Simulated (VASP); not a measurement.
# S (I4/mmm) in VASP: notebook

Runs on S. Level: PBEsol. Tasks: single point.

Everything below comes from runs of VASP 6.6.1. Logs are shortened: lines on timing, memory, paths and dates and some standing lists are left out, and cuts for length are marked.

### Step 1. The cell of the first run

Symmetry: I4/mmm, No. 139, tetragonal system. Conventional cell: a = 2.820 Å, b = 2.820 Å, c = 4.188 Å, α = 90.00°, β = 90.00°, γ = 90.00°. Within 3.7 Å of S (site symmetry 4/mmm) lie 12 S at 2.82 to 2.89 Å.

### Step 2. Single point, PBEsol (strain +0.000 along x and y, +0.050 along z)

INCAR reads:

```
SYSTEM = S
  PREC = Accurate
  ENCUT = 520
  EDIFF = 1E-6
  ISMEAR = 0
  SIGMA = 0.15
  LREAL = .FALSE.
  LASPH = .TRUE.
  NELM = 60
  ALGO = Normal
  ISIF = 2
  LWAVE = .FALSE.
  LCHARG = .FALSE.
  GGA = PS
  NBANDS = 9
```

KPOINTS reads:

```
regular mesh
0
G
  20 20 20
  0 0 0
```

POSCAR reads:

```
S
1.0
    0.0000000000      1.9943503440      2.0940678612
    1.9943503440      0.0000000000      2.0940678612
    1.9943503440      1.9943503440      0.0000000000
S
1
Direct
    0.0000000000      0.0000000000      0.0000000000
```

Potentials or basis: VASP PAW PBE potentials, release 64 (S).

Launch:

```console
> cat potpaw_PBE.64/S/POTCAR > POTCAR
> mpirun -np 1 vasp_std > vasp.out
```

OUTCAR:

```text
SYSTEM = S
   PREC = Accurate
   ENCUT = 520
   EDIFF = 1E-6
   ISMEAR = 0
   LREAL = .FALSE.
   LASPH = .TRUE.
   NELM = 60
   ISIF = 2
   GGA = PS

 ion  position               nearest neighbor table
   1  0.000  0.000  0.000-

  LATTYP: Found a body centered tetragonal cell.
 ALAT       =     2.8204373046
 C/A-ratio  =     1.4849242405

  Lattice vectors:

 A1 = (  -1.9943503440,   0.0000000000,   2.0940678612)
 A2 = (   1.9943503440,   0.0000000000,   2.0940678612)
 A3 = (   0.0000000000,   1.9943503440,  -2.0940678612)

Analysis of symmetry for initial positions (statically):
=====================================================================
 Subroutine PRICEL returns:
 Original cell was already a primitive cell.

 Routine SETGRP: Setting up the symmetry group for a
 body centered tetragonal supercell.

 Subroutine GETGRP returns: Found 16 space group operations
 (whereof 16 operations were pure point group operations)
 out of a pool of 16 trial point group operations.

The static configuration has the point symmetry D_4h.

Analysis of symmetry for dynamics (positions and initial velocities):
=====================================================================
 Subroutine PRICEL returns:
 Original cell was already a primitive cell.

 Routine SETGRP: Setting up the symmetry group for a
 body centered tetragonal supercell.

 Subroutine GETGRP returns: Found 16 space group operations
 (whereof 16 operations were pure point group operations)
 out of a pool of 16 trial point group operations.

The dynamic configuration has the point symmetry D_4h.

 Subroutine INISYM returns: Found 16 space group operations
 (whereof 16 operations are pure point group operations),
 and found     1 'primitive' translations

----------------------------------------------------------------------------------------

                                     Primitive cell

  volume of cell :      16.6580

  direct lattice vectors                    reciprocal lattice vectors
     0.000000000  1.994350344  2.094067861    -0.250708208  0.250708208  0.238769721
     1.994350344  0.000000000  2.094067861     0.250708208 -0.250708208  0.238769721
     1.994350344  1.994350344  0.000000000     0.250708208  0.250708208 -0.238769721

  length of vectors
     2.891807999  2.891807999  2.820437305     0.427457823  0.427457823  0.427457823

  position of ions in fractional coordinates (direct lattice)
     0.000000000  0.000000000  0.000000000

  ion indices of the primitive-cell ions
   primitive index   ion index
                 1           1

----------------------------------------------------------------------------------------

 KPOINTS: regular mesh

Automatic generation of k-mesh.
 Grid dimensions read from file:
 generate k-points for:   20   20   20

 Generating k-lattice:

  Cartesian coordinates                     Fractional coordinates (reciprocal lattice)
    -0.012535410  0.012535410  0.011938486     0.050000000  0.000000000  0.000000000
     0.012535410 -0.012535410  0.011938486     0.000000000  0.050000000  0.000000000
     0.012535410  0.012535410 -0.011938486    -0.000000000 -0.000000000  0.050000000

  Length of vectors
     0.021372891  0.021372891  0.021372891

  Shift w.r.t. Gamma in fractional coordinates (k-lattice)
     0.000000000  0.000000000  0.000000000

 Subroutine IBZKPT returns following result:
 ===========================================

 Found    641 irreducible k-points:

 Following reciprocal coordinates:
            Coordinates               Weight
  0.000000  0.000000  0.000000      1.000000
  0.050000  0.000000  0.000000      8.000000
  0.100000 -0.000000  0.000000      8.000000
  0.150000 -0.000000  0.000000      8.000000
  0.200000 -0.000000  0.000000      8.000000
  0.250000  0.000000  0.000000      8.000000
[... 16 lines left out ...]
 -0.400000  0.050000  0.000000      8.000000
 -0.350000  0.050000  0.000000      8.000000
 [... further k-points ...]
   k-points           NKPTS =    641   k-points in BZ     NKDIM =    641   number of bands    NBANDS=      9
   number of dos      NEDOS =    301   number of ions     NIONS =      1
   total plane-waves  NPLWV =  13824
   dimension x,y,z NGX =    24 NGY =   24 NGZ =   24
   dimension x,y,z NGXF=    48 NGYF=   48 NGZF=   48
   ions per type =               1
   NGX,Y,Z   is equivalent  to a cutoff of  13.80, 13.80, 14.15 a.u.
   NGXF,Y,Z  is equivalent  to a cutoff of  27.59, 27.59, 28.29 a.u.
 SYSTEM =  S
   PREC   = accura    normal or accurate (medium, high low for compatibility)
   ISTART =      0    job   : 0-new  1-cont  2-samecut
   ICHARG =      2    charge: 1-file 2-atom 10-const
   ISPIN  =      1    spin polarized calculation?
   LNONCOLLINEAR =      F non collinear calculations
   LSORBIT =      F    spin-orbit coupling
   LASPH  =      T    aspherical Exc in radial PAW
   ENCUT  =  520.0 eV  38.22 Ry    6.18 a.u.   5.38  5.38  5.24*2*pi/ulx,y,z
   NELM   =     60;   NELMIN=  2; NELMDL= -5     # of ELM steps
   EDIFF  = 0.1E-05   stopping-criterion for ELM
   LREAL  =      F    real-space projection
   EDIFFG = 0.1E-04   stopping-criterion for IOM
   NSW    =      0    number of steps for IOM
   IBRION =     -1    ionic relax: 0-MD 1-quasi-New 2-CG
   NFREE  =      0    steps in history (QN), initial steepest desc. (CG)
   ISIF   =      2    stress and relaxation
   ISYM   =      2    0-nonsym 1-usesym 2-fastsym
   POTIM  = 0.5000    time-step for ionic-motion
   TEBEG  =    0.0;   TEEND  =   0.0 temperature during run
   PSTRESS=    0.0 pullay stress
   NELECT =       6.0000    total number of electrons
   NUPDOWN=      -1.0000    fix difference up-down
   EMIN   =  10.00;   EMAX   =-10.00  energy-range for DOS
   EFERMI =   0.00;   METHOD = LEGACY
   ISMEAR =     0;   SIGMA  =   0.15  broadening in eV -4-tet -1-fermi 0-gaus
   EFERMI_NEDOS =   21; number of points for ismear=-14 and -15
   IALGO  =     38    algorithm
   IMIX   =      4    mixing-type and parameters
     AMIX     =   0.40;   BMIX     =  1.00
     AMIX_MAG =   1.60;   BMIX_MAG =  1.00
  volume/ion in A,a.u.               =      16.66       112.41
  Fermi-wavevector in a.u.,A,eV,Ry     =   1.164798  2.201149 18.459771  1.356755
  Thomas-Fermi vector in A             =   2.301332
   LORBIT       =      0    0 simple, 1 ext, 2 COOP (PROOUT), +10 PAW based schemes
   GGA     = PS    functional components
   LHFCALC =     F    Hartree Fock is set to
   AEXX    =    0.0000 exact exchange contribution
   IVDW    =     0    specifies the selected vdW correction
   LEPSILON=     F    determine dielectric tensor
   LRPA    =     F    only Hartree local field effects (RPA)
 non-spin polarized calculation
 Gauss-broadening in eV      SIGMA  =   0.15
  energy-cutoff  :      520.00
  volume of cell :       16.66
 maximum number of plane-waves:       462
 NGX is ok and might be reduce to    24

 number of electron       6.0000000 magnetization

 Free energy of the ion-electron system (eV)
  ---------------------------------------------------
  ext. energy  EPLUGINS =         0.00000000
  ---------------------------------------------------
  free energy    TOTEN  =        -3.29867818 eV

  energy without entropy =       -3.28899590  energy(sigma->0) =       -3.29383704

 E-fermi :   6.6910     XC(G=0): -11.0745

 val. band max:        6.6887810356   @ k =   0.4500  -0.0000   0.2500
 cond. band min:       6.6910377663   @ k =   0.5000   0.1500   0.1000
 fundamental gap:      0.0022567307
 Fermi energy:         6.6910164197

 k-point     1 :       0.0000    0.0000    0.0000
  band No.  band energies     occupation
      1      -9.5543      2.00000
      2       9.5902      0.00000
      3       9.6597      0.00000
      4       9.6597      0.00000
      5      18.3581      0.00000
      6      19.0020      0.00000
      7      19.0020      0.00000
      8      20.1116      0.00000
      9      23.0765      0.00000

 k-point     2 :       0.0500    0.0000    0.0000
  band No.  band energies     occupation
      1      -9.4980      2.00000
      2       9.3132      0.00000
      3       9.5630      0.00000
      4       9.6288      0.00000
      5      18.3998      0.00000
      6      18.9218      0.00000
      7      19.0989      0.00000
      8      20.3142      0.00000
      9      22.9178      0.00000

 k-point     3 :       0.1000   -0.0000    0.0000
  band No.  band energies     occupation
      1      -9.3297      2.00000
      2       8.4524      0.00000
      3       9.4173      0.00000
      4       9.5424      0.00000
      5      18.2270      0.00000
      6      18.9511      0.00000
      7      19.3632      0.00000
      8      20.9269      0.00000
      9      22.5779      0.00000

 k-point     4 :       0.1500   -0.0000    0.0000
  band No.  band energies     occupation
      1      -9.0520      2.00000
      2       7.2521      0.00000
      3       9.2111      0.00000
      4       9.4172      0.00000
      5      17.7604      0.00000
      6      19.1472      0.00000
      7      19.7004      0.00000
      8      21.8133      0.00000
      9      22.3638      0.00000
[... 205 lines left out ...]
 k-point    22 :      -0.4500    0.0500    0.0000
  band No.  band energies     occupation
      1      -5.7755      2.00000
      2      -0.1834      2.00000
      3       7.7677      0.00000
      4       8.7393      0.00000
      5      16.0674      0.00000
      6      17.5753      0.00000
      7      18.6216      0.00000
      8      23.8035      0.00000
      9      27.2469      0.00000

 k-point    23 :      -0.4000    0.0500    0.0000
  band No.  band energies     occupation
      1      -6.1731      2.00000
      2       0.4356      2.00000
      3       7.7796      0.00000
      4       8.8462      0.00000
      5      16.1380      0.00000
      6      17.8347      0.00000
      7      18.7041      0.00000
      8      23.8579      0.00000
      9      26.2073      0.00000

 k-point    24 :      -0.3500    0.0500    0.0000
  band No.  band energies     occupation
      1      -6.7482      2.00000
      2       1.4241      2.00000
      3       7.8555      0.00000
      4       8.9768      0.00000
      5      16.2878      0.00000
      6      18.1875      0.00000
      7      18.9216      0.00000
      8      23.9114      0.00000
      9      25.0349      0.00000

 [... further k-points ...]

------------------------ aborting loop because EDIFF is reached ----------------------------------------

  FORCE on cell =-STRESS in cart. coord.  units (eV):
  Direction    XX          YY          ZZ          XY          YZ          ZX
  --------------------------------------------------------------------------------------
  -------------------------------------------------------------------------------------
  Total       -1.0034403     -1.0034403     -0.6014208      0.0000000      0.0000000      0.0000000
  in kB      -96.5113679    -96.5113679    -57.8449395      0.0000000      0.0000000      0.0000000
  external PRESSURE =     -83.6225585 kB  Pullay stress =       0.0000000 kB

 VOLUME and BASIS-vectors are now :
 -----------------------------------------------------------------------------
  energy-cutoff  :      520.00
  volume of cell :       16.66
      direct lattice vectors                 reciprocal lattice vectors
     0.000000000  1.994350344  2.094067861    -0.250708208  0.250708208  0.238769721
     1.994350344  0.000000000  2.094067861     0.250708208 -0.250708208  0.238769721
     1.994350344  1.994350344  0.000000000     0.250708208  0.250708208 -0.238769721

 POSITION                                       TOTAL-FORCE (eV/Angst)
 -----------------------------------------------------------------------------------
      0.00000      0.00000      0.00000         0.000000      0.000000      0.000000
 -----------------------------------------------------------------------------------
    total drift:                                0.000000      0.000000      0.000000

  FREE ENERGIE OF THE ION-ELECTRON SYSTEM (eV)
  ---------------------------------------------------
  free  energy   TOTEN  =        -3.2986781768 eV

  energy  without entropy=       -3.2889958971  energy(sigma->0) =       -3.29383704
```

It took 44 s on 1 thread of Intel Xeon Platinum 8259CL at 2.50GHz (Skylake/Cascade Lake), shared host; peak memory 0.2 GiB.

What came out:

```yaml
Free_energy: -3.2987 eV
Pressure: -8.4 GPa
Band_gap_on_the_k_mesh: zero (bands 3 and 4 overlap by 5.42 eV)
```

Caveat: the cell differs from its parent crystal (strain +0.000 along x and y, +0.050 along z); the cell stands under tension; the PAW data sets were made with another functional, which shifts forces and pressure a little.

### Step 3. Single point, PBEsol (strain +0.025 along x and y, +0.000 along z)

INCAR reads:

```
PREC = Accurate ; ENCUT = 520
EDIFF = 1E-6 ; ISMEAR = 0
SIGMA = 0.15 ; LREAL = False
LASPH = True ; NELM = 60
ALGO = Normal ; ISIF = 2
LWAVE = False ; LCHARG = True
GGA = PS ; LELF = True
LVHAR = True ; NBANDS = 9
```

KPOINTS reads:

```
regular mesh
0
Gamma
  20 20 20
```

POSCAR reads:

```
S
1.0
    0.0000000000      2.0442091026      1.9943503440
    2.0442091026      0.0000000000      1.9943503440
    2.0442091026      2.0442091026      0.0000000000
S
1
Direct
    0.0000000000      0.0000000000      0.0000000000
```

Potentials or basis: VASP PAW PBE potentials, release 64 (S).

Launch:

```console
> cat potpaw_PBE.64/S/POTCAR > POTCAR
> mpirun -np 1 vasp_std > vasp.out
```

Wall time 44 s (1 thread of Intel Xeon Platinum 8259CL at 2.50GHz (Skylake/Cascade Lake), shared host); peak memory 0.2 GiB.

The run converged. Its results:

```
Free energy            : -3.2931 eV
Pressure               : -8.4 GPa
Band gap on the k mesh : zero (bands 3 and 4 overlap by 5.42 eV)
```

Stress tensor (GPa, compression positive):
```
-7.75  0.00  0.00
 0.00 -7.75  0.00
 0.00  0.00 -9.72
```

Levels at points of the mesh, in eV from the Fermi level:
```
           k point  band 1  band 2  band 3  band 4  band 5  band 6  band 7
(0.00, 0.00, 0.00)  -16.23    2.95    2.95    2.96   11.98   11.98   12.29
(0.50, 0.00, 0.00)  -12.41   -7.02    1.60    1.90    9.19   11.08   11.60
(0.50, 0.50, 0.00)  -10.72   -5.95   -0.99   -0.99    5.18    5.90   21.45
(0.50, 0.00, 0.50)  -11.01   -6.14   -0.80   -0.58    5.50    6.11   21.52
```

Caveat: the cell differs from its parent crystal (strain +0.025 along x and y, +0.000 along z); the cell stands under tension; the PAW data sets were made with another functional, which shifts forces and pressure a little.
